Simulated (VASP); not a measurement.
Li2AlAuC6N6: single point with PBE

Li2AlAuC6N6:

```
CELL_PARAMETERS angstrom
0.00000 5.61350 5.61350
5.61350 0.00000 5.61350
5.61350 5.61350 0.00000
ATOMIC_POSITIONS crystal
Li 0.25000 0.25000 0.25000
Li 0.75000 0.75000 0.75000
Al 0.50000 0.50000 0.50000
C 0.77970 0.22030 0.22030
C 0.22030 0.77970 0.22030
C 0.22030 0.22030 0.77970
C 0.22030 0.77970 0.77970
C 0.77970 0.22030 0.77970
C 0.77970 0.77970 0.22030
Au 0.00000 0.00000 0.00000
N 0.67516 0.32484 0.32484
N 0.32484 0.67516 0.32484
N 0.32484 0.32484 0.67516
N 0.32484 0.67516 0.67516
N 0.67516 0.32484 0.67516
N 0.67516 0.67516 0.32484
```

- Program: VASP 6.6.1
- Task: single point
- Functional: PBE
- Potentials or basis: VASP PAW PBE potentials, release 64 (Li_sv, Al, C, Au, N)
- Cutoff: 750 eV
- k mesh: 4 × 4 × 4
- Occupations: gaussian, width 0.1 eV
- Spin: collinear spin
- Starting moments: [0.0, 0.0, 0.0, 0.0, 0.0, 0.0, 0.0, 0.0, 0.0, 1.0, 0.0, 0.0, 0.0, 0.0, 0.0, 0.0] μB
- Dipole correction: no
- Further INCAR settings: ALGO = Normal; EDIFF = 1e-06; NBANDS = 55

```
Pressure                                              : 0.2 GPa
Largest force                                         : 0.376 eV/Å
Band gap on the k mesh                                : 0.54 eV (least direct gap 0.56 eV)
Net moment                                            : 0.00 μB per cell
Valence electrons inside the program's atomic spheres : Li 1.98; Al 0.67; C 2.52; Au 9.50; N 3.92
```

Forces on the atoms (eV/Å):
```
Li   0.000  0.000  0.000
Li   0.000  0.000  0.000
Al   0.000  0.000  0.000
C   -0.359  0.000  0.000
C    0.000 -0.359  0.000
C    0.000  0.000 -0.359
C    0.359  0.000  0.000
C    0.000  0.359  0.000
C    0.000  0.000  0.359
Au   0.000  0.000  0.000
N    0.376  0.000  0.000
N    0.000  0.376  0.000
N    0.000  0.000  0.376
N   -0.376  0.000  0.000
N    0.000 -0.376  0.000
N    0.000  0.000 -0.376
```

Levels at points of the mesh, in eV from the valence-band top:
Spin up:
```csv
k point,band 33,band 34,band 35,band 36,band 37,band 38,band 39,band 40,band 41,band 42
"(0.00, 0.00, 0.00)",-2.67,-2.67,-2.67,-0.02,-0.02,0.54,1.47,1.94,1.94,1.94
"(0.50, 0.00, 0.00)",-2.58,-2.57,-2.57,-0.08,-0.08,1.07,1.16,2.33,2.33,2.48
"(0.50, 0.50, 0.00)",-2.66,-2.50,-2.50,-0.19,0.00,1.17,1.27,2.40,2.53,2.53
```
Spin down:
| k point | band 35 | band 36 | band 37 | band 38 | band 39 | band 40 |
| --- | --- | --- | --- | --- | --- | --- |
| (0.00, 0.00, 0.00) | -2.67 | -0.02 | -0.02 | 0.54 | 1.47 | 1.94 |
| (0.50, 0.00, 0.00) | -2.57 | -0.08 | -0.08 | 1.07 | 1.16 | 2.33 |
| (0.50, 0.50, 0.00) | -2.50 | -0.19 | 0.00 | 1.17 | 1.27 | 2.40 |

Wall time 36 min on 1 thread of Intel Xeon 8259CL, with other jobs on the host, peak memory 1.3 GiB.

Caveat: spin-orbit coupling is left out, which moves the levels of the heavy elements. A k mesh can miss the band edges.
